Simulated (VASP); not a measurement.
A run of VASP 6.6.1 is set up as follows.

The input INCAR:

```
PREC = Accurate
ENCUT = 520
EDIFF = 1E-6
ISMEAR = 0
SIGMA = 0.05
LREAL = False
LASPH = True
NELM = 120
ALGO = Normal
ISIF = 2
LWAVE = False
LCHARG = True
LDIPOL = True
IDIPOL = 3
DIPOL = 0.5 0.5 0.374
GGA = PE
IVDW = 12
LELF = True
LVHAR = True
LVACPOTAV = True
NBANDS = 16
GGA_COMPAT = False
NELMDL = -8
```

File KPOINTS:

```
Automatic mesh
0
Gamma
  9 9 1
```

POSCAR

```
AlN
1.0
    3.1210849907      0.0000000000      0.0000000000
   -1.5605424954      2.7029388893      0.0000000000
    0.0000000000      0.0000000000     17.5000000000
Al N
2 2
Direct
    0.3333333333      0.6666666667      0.2571428571
    0.3333333333      0.6666666667      0.4914285714
    0.6666666667      0.3333333333      0.2571428571
    0.6666666667      0.3333333333      0.4914285714
```

Potentials or basis: VASP PAW PBE potentials, release 64 (Al, N).

The run is started by

```bash
$ cat potpaw_PBE.64/Al/POTCAR potpaw_PBE.64/N/POTCAR > POTCAR
$ mpirun -np 1 vasp_std > vasp.out
```

Problem. Predict the largest force.

Solution. 0.050 eV/Å.

Problem. Predict the dispersion energy per atom.

Solution. -0.121 eV.

Problem. Estimate the band gap on the k mesh.

Solution. 2.38 eV (least direct gap 3.21 eV).

Forces on the atoms (eV/Å):
```
Al   0.000  0.000  0.050
Al   0.000  0.000 -0.050
N    0.000  0.000 -0.021
N    0.000  0.000  0.021
```

The PBE+D3(BJ) single point behind this (4 atoms in its input) took 60 s (wall time) on one MPI rank of Intel Xeon (Emerald Rapids). The host was shared, so the time is rough.
